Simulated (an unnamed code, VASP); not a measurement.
# One calculation of Hg, two programs

```xyz
2
Lattice="6.0939 0.0000 0.0000 -3.0469 5.2774 0.0000 0.0000 0.0000 9.3657" Properties=species:S:1:pos:R:3 pbc="T T T"
Hg    0.0000    3.5183    2.3414
Hg    3.0469    1.7591    7.0243
```

Alike in both runs: functional BLYP; k mesh 11 × 11 × 6; occupations fermi-dirac, width 0.1 eV; no spin polarisation.

The unnamed code relaxed the structure, and its values are those at the end. VASP's run is a single point on that final structure, the one shown.

|  | VASP | unnamed code |
| --- | --- | --- |
| version | VASP 6.6.1 | unnamed code |
| potentials or method | VASP PAW PBE potentials, release 64 (Hg) | plane waves (420 eV) with PAW, scalar-relativistic |
| plane-wave cutoff (eV) | 520 | 420 |
| valence electrons in the cell | 24 | 40 |

```tsv
	VASP	unnamed code	unnamed code less VASP
pressure (GPa)	0.0	0.0	+0.02
```

VASP's potentials were made for PBE, not for BLYP. VASP's potentials hold 24 valence electrons a cell and the unnamed code's 40, so a difference there can come from the potentials and not from the codes.

Neither program's run includes spin-orbit coupling.
